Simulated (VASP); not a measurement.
# MgW in VASP: further runs

The runs below take MgW through single point, relaxation of cell and atoms, with PBE.

All numbers are computed with VASP 6.6.1; they aren't measurements. Logs are shortened: lines on timing, memory, paths and dates and some standing lists are left out, and cuts for length are marked.

**1. The cell of the first run**

The typed cell holds 4 atoms: a = 5.027 Å, b = 5.030 Å, c = 2.722 Å, α = 90.00°, β = 90.00°, γ = 90.00°.

The cell was generated, and may not be a known phase.

**2. Single point, PBE**

INCAR

```
SYSTEM = MgW
PREC     = Accurate       ! precision mode
ENCUT    = 600            ! plane-wave cutoff, eV
EDIFF    = 1E-6           ! SCF threshold, eV
ISMEAR   = 0              ! smearing method
SIGMA    = 0.2            ! smearing width, eV
LREAL    = .FALSE.        ! projectors in reciprocal space
LASPH    = .TRUE.         ! aspherical terms in the spheres
NELM     = 120            ! most SCF steps
ALGO     = Normal         ! electronic algorithm
ISIF     = 2              ! what is computed and relaxed
LWAVE    = .FALSE.        ! write WAVECAR
LCHARG   = .FALSE.        ! write CHGCAR
GGA      = PE             ! functional
NBANDS   = 24             ! bands
GGA_COMPAT= .FALSE.
```

KPOINTS

```
Automatic mesh
0
G
  4 4 5
  0 0 0
```

POSCAR

```
MgW
1.0
    5.0273640533      0.0000000000      0.0000000000
    0.0000000000      5.0302102009      0.0000000000
    0.0000000000      0.0000000000      2.7221455875
Mg W
2 2
Direct
    0.0000000000      0.5000000000     -0.0000695476
    0.5000000000      0.0000000000      1.0000695476
    0.0000000000      0.0000000000      0.4992990045
    0.5000000000      0.5000000000      0.5007009955
```

Potentials or basis: VASP PAW PBE potentials, release 64 (Mg, W_sv).

Run with:

```console
$ cat potpaw_PBE.64/Mg/POTCAR potpaw_PBE.64/W_sv/POTCAR > POTCAR
$ mpirun -np 1 vasp_std > vasp.out
```

OUTCAR:

```text
SYSTEM = MgW
   PREC = Accurate
   ENCUT = 600
   EDIFF = 1E-6
   ISMEAR = 0
   LREAL = .FALSE.
   LASPH = .TRUE.
   NELM = 120
   ISIF = 2
   GGA = PE

 ion  position               nearest neighbor table
   1  0.000  0.500  1.000-   4 2.86   4 2.86   3 2.86   3 2.86   4 2.86   4 2.86   3 2.86   3 2.86
                             2 3.56   2 3.56   2 3.56   2 3.56
   2  0.500  0.000  0.000-   3 2.86   3 2.86   4 2.86   4 2.86   3 2.86   3 2.86   4 2.86   4 2.86
                             1 3.56   1 3.56   1 3.56   1 3.56
   3  0.000  0.000  0.499-   2 2.86   2 2.86   1 2.86   1 2.86   2 2.86   2 2.86   1 2.86   1 2.86

   4  0.500  0.500  0.501-   1 2.86   1 2.86   2 2.86   2 2.86   1 2.86   1 2.86   2 2.86   2 2.86

  LATTYP: Found a simple orthorhombic cell.
 ALAT       =     2.7221455875
 B/A-ratio  =     1.8468387864
 C/A-ratio  =     1.8478843395

  Lattice vectors:

 A1 = (   0.0000000000,   0.0000000000,   2.7221455875)
 A2 = (   5.0273640533,   0.0000000000,   0.0000000000)
 A3 = (   0.0000000000,   5.0302102009,   0.0000000000)

Analysis of symmetry for initial positions (statically):
=====================================================================
 Subroutine PRICEL returns:
 Original cell was already a primitive cell.

 Routine SETGRP: Setting up the symmetry group for a
 simple orthorhombic supercell.

 Subroutine GETGRP returns: Found  8 space group operations
 (whereof  4 operations were pure point group operations)
 out of a pool of  8 trial point group operations.

The static configuration has the point symmetry C_2v.
 The point group associated with its full space group is D_2h.

Analysis of symmetry for dynamics (positions and initial velocities):
=====================================================================
 Subroutine PRICEL returns:
 Original cell was already a primitive cell.

 Routine SETGRP: Setting up the symmetry group for a
 simple orthorhombic supercell.

 Subroutine GETGRP returns: Found  8 space group operations
 (whereof  4 operations were pure point group operations)
 out of a pool of  8 trial point group operations.

The dynamic configuration has the point symmetry C_2v.
 The point group associated with its full space group is D_2h.

 Subroutine INISYM returns: Found  8 space group operations
 (whereof  4 operations are pure point group operations),
 and found     1 'primitive' translations

----------------------------------------------------------------------------------------

                                     Primitive cell

  volume of cell :      68.8395

  direct lattice vectors                    reciprocal lattice vectors
     5.027364053  0.000000000  0.000000000     0.198911396  0.000000000  0.000000000
     0.000000000  5.030210201  0.000000000     0.000000000  0.198798849  0.000000000
     0.000000000  0.000000000  2.722145588     0.000000000  0.000000000  0.367357280

  length of vectors
     5.027364053  5.030210201  2.722145588     0.198911396  0.198798849  0.367357280

  position of ions in fractional coordinates (direct lattice)
     0.000000000  0.500000000  0.999930452
     0.500000000  0.000000000  0.000069548
     0.000000000  0.000000000  0.499299005
     0.500000000  0.500000000  0.500700995

  ion indices of the primitive-cell ions
   primitive index   ion index
                 1           1
                 2           2
                 3           3
                 4           4

----------------------------------------------------------------------------------------

 KPOINTS: Automatic mesh

Automatic generation of k-mesh.
 Grid dimensions read from file:
 generate k-points for:    4    4    5

 Generating k-lattice:

  Cartesian coordinates                     Fractional coordinates (reciprocal lattice)
     0.049727849  0.000000000  0.000000000     0.250000000  0.000000000  0.000000000
     0.000000000  0.049699712  0.000000000     0.000000000  0.250000000  0.000000000
     0.000000000  0.000000000  0.073471456     0.000000000  0.000000000  0.200000000

  Length of vectors
     0.049727849  0.049699712  0.073471456

  Shift w.r.t. Gamma in fractional coordinates (k-lattice)
     0.000000000  0.000000000  0.000000000

 Subroutine IBZKPT returns following result:
 ===========================================

 Found     27 irreducible k-points:

 Following reciprocal coordinates:
            Coordinates               Weight
  0.000000  0.000000  0.000000      1.000000
  0.250000  0.000000  0.000000      2.000000
  0.500000  0.000000  0.000000      1.000000
  0.000000  0.250000  0.000000      2.000000
  0.250000  0.250000  0.000000      4.000000
  0.500000  0.250000  0.000000      2.000000
[... 16 lines left out ...]
  0.250000  0.250000  0.400000      8.000000
  0.500000  0.250000  0.400000      4.000000
 [... further k-points ...]
   k-points           NKPTS =     27   k-points in BZ     NKDIM =     27   number of bands    NBANDS=     24
   number of dos      NEDOS =    301   number of ions     NIONS =      4
   total plane-waves  NPLWV =  38400
   dimension x,y,z NGX =    40 NGY =   40 NGZ =   24
   dimension x,y,z NGXF=    80 NGYF=   80 NGZF=   48
   ions per type =               2   2
   NGX,Y,Z   is equivalent  to a cutoff of  13.23, 13.22, 14.66 a.u.
   NGXF,Y,Z  is equivalent  to a cutoff of  26.45, 26.44, 29.31 a.u.
 SYSTEM =  MgW
   PREC   = accura    normal or accurate (medium, high low for compatibility)
   ISTART =      0    job   : 0-new  1-cont  2-samecut
   ICHARG =      2    charge: 1-file 2-atom 10-const
   ISPIN  =      1    spin polarized calculation?
   LNONCOLLINEAR =      F non collinear calculations
   LSORBIT =      F    spin-orbit coupling
   LASPH  =      T    aspherical Exc in radial PAW
   ENCUT  =  600.0 eV  44.10 Ry    6.64 a.u.  10.04 10.05  5.44*2*pi/ulx,y,z
   NELM   =    120;   NELMIN=  2; NELMDL= -5     # of ELM steps
   EDIFF  = 0.1E-05   stopping-criterion for ELM
   LREAL  =      F    real-space projection
   EDIFFG = 0.1E-04   stopping-criterion for IOM
   NSW    =      0    number of steps for IOM
   IBRION =     -1    ionic relax: 0-MD 1-quasi-New 2-CG
   NFREE  =      0    steps in history (QN), initial steepest desc. (CG)
   ISIF   =      2    stress and relaxation
   ISYM   =      2    0-nonsym 1-usesym 2-fastsym
   POTIM  = 0.5000    time-step for ionic-motion
   TEBEG  =    0.0;   TEEND  =   0.0 temperature during run
   PSTRESS=    0.0 pullay stress
   NELECT =      32.0000    total number of electrons
   NUPDOWN=      -1.0000    fix difference up-down
   EMIN   =  10.00;   EMAX   =-10.00  energy-range for DOS
   EFERMI =   0.00;   METHOD = LEGACY
   ISMEAR =     0;   SIGMA  =   0.20  broadening in eV -4-tet -1-fermi 0-gaus
   EFERMI_NEDOS =   21; number of points for ismear=-14 and -15
   IALGO  =     38    algorithm
   IMIX   =      4    mixing-type and parameters
     AMIX     =   0.40;   BMIX     =  1.00
     AMIX_MAG =   1.60;   BMIX_MAG =  1.00
  volume/ion in A,a.u.               =      17.21       116.14
  Fermi-wavevector in a.u.,A,eV,Ry     =   1.268174  2.396502 21.881782  1.608266
  Thomas-Fermi vector in A             =   2.401283
   LORBIT       =      0    0 simple, 1 ext, 2 COOP (PROOUT), +10 PAW based schemes
   GGA     = PE    functional components
   LHFCALC =     F    Hartree Fock is set to
   AEXX    =    0.0000 exact exchange contribution
   IVDW    =     0    specifies the selected vdW correction
   LEPSILON=     F    determine dielectric tensor
   LRPA    =     F    only Hartree local field effects (RPA)
 non-spin polarized calculation
 Gauss-broadening in eV      SIGMA  =   0.20
  energy-cutoff  :      600.00
  volume of cell :       68.84
 maximum number of plane-waves:      2316
   NGX = 21   NGY = 21   NGZ = 11

 number of electron      31.9999992 magnetization

 Free energy of the ion-electron system (eV)
  ---------------------------------------------------
  ext. energy  EPLUGINS =         0.00000000
  ---------------------------------------------------
  free energy    TOTEN  =       -25.36041233 eV

  energy without entropy =      -25.30364542  energy(sigma->0) =      -25.33202888

 E-fermi :   6.7848     XC(G=0): -11.3320

 val. band max:        6.7358765049   @ k =   0.0000   0.5000   0.4000
 cond. band min:       6.8753917894   @ k =   0.5000   0.5000   0.4000
 fundamental gap:      0.1395152844
 Fermi energy:         6.7848064499

 k-point     1 :       0.0000    0.0000    0.0000
  band No.  band energies     occupation
      1     -67.1358      2.00000
      2     -67.1328      2.00000
      3     -31.3621      2.00000
      4     -31.3616      2.00000
      5     -31.3045      2.00000
      6     -31.3041      2.00000
[... 16 lines left out ...]
     23      10.9502      0.00000
     24      10.9509      0.00000

 k-point     2 :       0.2500    0.0000    0.0000
  band No.  band energies     occupation
      1     -67.1353      2.00000
      2     -67.1332      2.00000
      3     -31.3540      2.00000
      4     -31.3537      2.00000
      5     -31.3133      2.00000
      6     -31.3130      2.00000
[... 16 lines left out ...]
     23      10.6132      0.00000
     24      10.8169      0.00000

 k-point     3 :       0.5000    0.0000    0.0000
  band No.  band energies     occupation
      1     -67.1343      2.00000
      2     -67.1343      2.00000
      3     -31.3345      2.00000
      4     -31.3345      2.00000
      5     -31.3334      2.00000
      6     -31.3334      2.00000
[... 16 lines left out ...]
     23      10.4401      0.00000
     24      10.4401      0.00000

 k-point     4 :       0.0000    0.2500    0.0000
  band No.  band energies     occupation
      1     -67.1353      2.00000
      2     -67.1332      2.00000
      3     -31.3545      2.00000
      4     -31.3532      2.00000
      5     -31.3138      2.00000
      6     -31.3125      2.00000
[... 16 lines left out ...]
     23      10.6190      0.00000
     24      10.8153      0.00000

 k-point     5 :       0.2500    0.2500    0.0000
  band No.  band energies     occupation
      1     -67.1350      2.00000
      2     -67.1336      2.00000
      3     -31.3657      2.00000
      4     -31.3371      2.00000
      5     -31.3308      2.00000
      6     -31.3020      2.00000
[... 16 lines left out ...]
     23      11.4592      0.00000
     24      12.6035      0.00000

 k-point     6 :       0.5000    0.2500    0.0000
  band No.  band energies     occupation
      1     -67.1343      2.00000
      2     -67.1343      2.00000
      3     -31.3590      2.00000
      4     -31.3590      2.00000
      5     -31.3095      2.00000
      6     -31.3095      2.00000
[... 16 lines left out ...]
     23      12.7051      0.00000
     24      12.7051      0.00000
[... 379 lines left out ...]
 k-point    21 :       0.5000    0.0000    0.4000
  band No.  band energies     occupation
      1     -67.0769      2.00000
      2     -67.0769      2.00000
      3     -31.7242      2.00000
      4     -31.7242      2.00000
      5     -31.2399      2.00000
      6     -31.2399      2.00000
[... 16 lines left out ...]
     23      13.5414      0.00000
     24      13.5414      0.00000

 k-point    22 :       0.0000    0.2500    0.4000
  band No.  band energies     occupation
      1     -67.0779      2.00000
      2     -67.0759      2.00000
      3     -31.7292      2.00000
      4     -31.7195      2.00000
      5     -31.2584      2.00000
      6     -31.2577      2.00000
[... 16 lines left out ...]
     23      12.7122      0.00000
     24      13.1087      0.00000

 k-point    23 :       0.2500    0.2500    0.4000
  band No.  band energies     occupation
      1     -67.0776      2.00000
      2     -67.0762      2.00000
      3     -31.7276      2.00000
      4     -31.7208      2.00000
      5     -31.2682      2.00000
      6     -31.2423      2.00000
[... 16 lines left out ...]
     23      13.7234      0.00000
     24      14.0689      0.00000

 k-point    24 :       0.5000    0.2500    0.4000
  band No.  band energies     occupation
      1     -67.0769      2.00000
      2     -67.0769      2.00000
      3     -31.7240      2.00000
      4     -31.7240      2.00000
      5     -31.2617      2.00000
      6     -31.2617      2.00000
[... 16 lines left out ...]
     23      14.3519      0.00000
     24      14.3519      0.00000

 [... further k-points ...]

------------------------ aborting loop because EDIFF is reached ----------------------------------------

  FORCE on cell =-STRESS in cart. coord.  units (eV):
  Direction    XX          YY          ZZ          XY          YZ          ZX
  --------------------------------------------------------------------------------------
  -------------------------------------------------------------------------------------
  Total        0.0822988      0.0177890     -0.2663491      0.0000000      0.0000000      0.0000000
  in kB        1.9154289      0.4140225     -6.1990342      0.0000000      0.0000000      0.0000000
  external PRESSURE =      -1.2898609 kB  Pullay stress =       0.0000000 kB

 VOLUME and BASIS-vectors are now :
 -----------------------------------------------------------------------------
  energy-cutoff  :      600.00
  volume of cell :       68.84
      direct lattice vectors                 reciprocal lattice vectors
     5.027364053  0.000000000  0.000000000     0.198911396  0.000000000  0.000000000
     0.000000000  5.030210201  0.000000000     0.000000000  0.198798849  0.000000000
     0.000000000  0.000000000  2.722145588     0.000000000  0.000000000  0.367357280

 POSITION                                       TOTAL-FORCE (eV/Angst)
 -----------------------------------------------------------------------------------
      0.00000      2.51511      2.72196         0.000000      0.000000      0.000898
      2.51368      0.00000      0.00019         0.000000      0.000000     -0.000898
      0.00000      0.00000      1.35916         0.000000      0.000000      0.011506
      2.51368      2.51511      1.36298         0.000000      0.000000     -0.011506
 -----------------------------------------------------------------------------------
    total drift:                               -0.000000     -0.000000     -0.000000

  FREE ENERGIE OF THE ION-ELECTRON SYSTEM (eV)
  ---------------------------------------------------
  free  energy   TOTEN  =       -25.3604123329 eV

  energy  without entropy=      -25.3036454204  energy(sigma->0) =      -25.33202888
```

Run time: 35 s. Hardware: 1 thread of Intel Xeon 8481C, shared host; peak memory 0.21 GiB.

Results:

```yaml
Free_energy: -25.3604 eV
Pressure: -0.1 GPa
Largest_force: 0.012 eV/Å
Band_gap_on_the_k_mesh: zero (bands 16 and 17 overlap by 0.48 eV)
```

Forces in eV/Å, atoms in the order of the input:
```
Mg   0.000  0.000  0.001
Mg   0.000  0.000 -0.001
W    0.000  0.000  0.012
W    0.000  0.000 -0.012
```

Stress tensor (GPa, compression positive):
```
 0.19  0.00  0.00
 0.00  0.04  0.00
 0.00  0.00 -0.62
```

Levels at points of the mesh, in eV from the Fermi level:
| k point | band 13 | band 14 | band 15 | band 16 | band 17 | band 18 | band 19 | band 20 |
| --- | --- | --- | --- | --- | --- | --- | --- | --- |
| (0.00, 0.00, 0.00) | -2.70 | -1.34 | -1.34 | 0.35 | 1.82 | 1.85 | 2.21 | 2.21 |
| (0.50, 0.00, 0.00) | -2.23 | -2.23 | -1.59 | -1.59 | 2.48 | 2.48 | 2.50 | 2.50 |
| (0.00, 0.50, 0.00) | -2.22 | -2.22 | -1.59 | -1.59 | 2.48 | 2.48 | 2.50 | 2.50 |
| (0.50, 0.50, 0.00) | -2.71 | -2.71 | -1.17 | -1.17 | 1.72 | 1.72 | 2.12 | 2.12 |

Caveat: the k points lie up to 0.46 Å⁻¹ apart; spin-orbit coupling is left out, which moves the levels of the heavy elements.

**3. Relaxation of cell and atoms, PBE**

INCAR

```
SYSTEM = MgW
PREC = Accurate
ENCUT = 600
EDIFF = 1E-7
ISMEAR = 0
SIGMA = 0.2
LREAL = .FALSE.
LASPH = .TRUE.
NELM = 120
ALGO = Normal
ISIF = 3
LWAVE = .FALSE.
LCHARG = .FALSE.
GGA = PE
IBRION = 2
NSW = 36
EDIFFG = -0.08
GGA_COMPAT = .FALSE.
NELMIN = 4
```

KPOINTS

```
Automatic mesh
0
G
  5 5 8
  0 0 0
```

POSCAR

```
MgW
1.0
    4.0818425100      0.0000000000      0.0000000000
    0.0000000000      4.0818425100      0.0000000000
    0.0000000000      0.0000000000      2.3769724000
Mg W
1 1
Direct
    0.0000000000      0.0000000000      0.0000000000
    0.5000000000      0.5000000000      0.0000000000
```

Potentials or basis: VASP PAW PBE potentials, release 64 (Mg, W_sv).

Run with:

```console
$ cat potpaw_PBE.64/Mg/POTCAR potpaw_PBE.64/W_sv/POTCAR > POTCAR
$ mpirun -np 1 vasp_std > vasp.out
```

It took 2.3 min on 1 thread of Intel Xeon 8481C, shared host; peak memory 0.19 GiB.

The run converged. Its results:

- Free energy: -11.3444 eV
- Relaxed volume: 19.55 Å³/atom
- Relaxed cell: a = 3.858 Å, b = 3.858 Å, c = 2.627 Å, α = 90.00°, β = 90.00°, γ = 90.00°
- Space group after relaxing (to 0.1 Å): P4/mmm (No. 123)
- Energy gained by relaxing: 279.7 meV/atom
- Ionic steps: 8
- Pressure after relaxing: 0.0 GPa
- Band gap on the k mesh: zero (bands 8 and 9 overlap by 1.34 eV)

Step by step:
```tsv
step	energy change (eV)	largest force (eV/Å)	pressure (GPa)	volume (Å³)
1	0.0000	0.0000	6.44	39.60
2	-0.2692	0.0000	-9.10	43.53
3	-0.5034	0.0000	-5.50	42.00
4	-0.5041	0.0000	-5.12	41.90
5	-0.5553	0.0000	0.86	38.63
6	-0.5587	0.0000	-0.46	39.23
7	-0.5590	0.0000	0.35	39.00
8	-0.5595	0.0000	0.00	39.10
```

Final structure:
```
Mg W
1.0
     3.85788    0.00000    0.00000
     0.00000    3.85788    0.00000
     0.00000    0.00000    2.62711
Mg W
1 1
Cartesian
  0.0000 0.0000 2.6271
  1.9289 1.9289 0.0000
```

Levels at points of the mesh, in eV from the Fermi level:
```
           k point  band 4  band 5  band 6  band 7  band 8  band 9  band 10  band 11  band 12
(0.00, 0.00, 0.00)  -37.19   -7.46   -3.09   -2.32   -0.31    3.02     3.02     3.51     3.51
(0.00, 0.00, 0.50)  -37.83   -2.96   -1.69   -1.69   -1.19   -0.47     0.78     8.16     8.16
```

Caveat: spin-orbit coupling is left out, which moves the levels of the heavy elements.

(Part 1 of 2 ends here.)

The gap in the log of VASP goes by the Fermi energy; the results here count the filled bands.